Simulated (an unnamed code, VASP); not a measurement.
# Two plane-wave programs on HgTe

File INCAR:

```
ALGO = Normal
EDIFF = 1E-6
ENCUT = 520
GGA = PE
ISIF = 2
ISMEAR = 0
LASPH = T
LCHARG = F
LREAL = F
LWAVE = F
NBANDS = 16
NELM = 60
PREC = Accurate
SIGMA = 0.15
```

File KPOINTS:

```
k-points
0
Gamma
  16 16 16
```

File POSCAR:

```
HgTe
1.0
    0.0000000000      3.4079180285      3.1585581728
    3.4079180285      0.0000000000      3.1585581728
    3.4079180285      3.4079180285      0.0000000000
Hg Te
1 1
Direct
    0.0000000000      0.0000000000      0.0000000000
    0.7500000000      0.7500000000      0.7500000000
```

Input for the unnamed code:

```yaml
crystal:
  lattice:
    - [0.0, 3.4079180285, 3.1585581728]
    - [3.4079180285, 0.0, 3.1585581728]
    - [3.4079180285, 3.4079180285, 0.0]
  atoms:
    - { symbol: Hg, position: [0.0, 0.0, 0.0] }
    - { symbol: Te, position: [0.75, 0.75, 0.75] }
basis:
  ecutwfc: 420
kpoints:
  mp_grid: { grid: [16, 16, 16] }
hamiltonian:
  xc: pbe
scf:
  occupations: { method: gaussian, width: 0.15 }
output:
  forces: true
  stress: true
  eigenvalues: true
```

Change from the starting cell: strain +0.025 along x and y, -0.050 along z, atoms carried along.

Alike in both runs: task single point; functional PBE; k mesh 16 × 16 × 16; occupations gaussian, width 0.15 eV; no spin polarisation.

|  | VASP | unnamed code |
| --- | --- | --- |
| version | VASP 6.6.1 | unnamed code |
| potentials or method | VASP PAW PBE potentials, release 64 (Hg, Te) | scalar-relativistic, plane waves, PAW |
| plane-wave cutoff (eV) | 520 | 420 |
| valence electrons in the cell | 18 | 36 |

|  | VASP | unnamed code | unnamed code less VASP |
| --- | --- | --- | --- |
| gap on the k mesh at the Fermi level (eV) | none | none | - |
| pressure (GPa) | 0.1 | 0.0 | -0.05 |
| traceless stress, the component that is largest in VASP (GPa) | 0.66 | 0.66 | +0.001 |

A gap of «none» marks a metal or a gap that the smearing closes. VASP's potentials hold 18 valence electrons a cell and the unnamed code's 36, so a difference there can come from the potentials and not from the codes.

Neither program's run includes spin-orbit coupling.

Time and hardware:

|  | unnamed code | VASP |
| --- | --- | --- |
| wall time | 6 s | not given |
| run on | 2 threads | 1 core |
| processor | AMD EPYC 9R45 (Zen 5) | Intel Xeon Platinum 8259CL (Skylake/Cascade Lake) |
| launch command | `dft run input.yaml --threads 2 --pin off --max-ram 5120MiB --backend cpu --events-out ev --progress --plain --runs-dir out` | `mpirun -np 1 vasp_std > vasp.out` |

Each time is that of a single run on a host shared with other jobs, which can slow it. A time includes anything else that the run computed. The unnamed code was a development build.
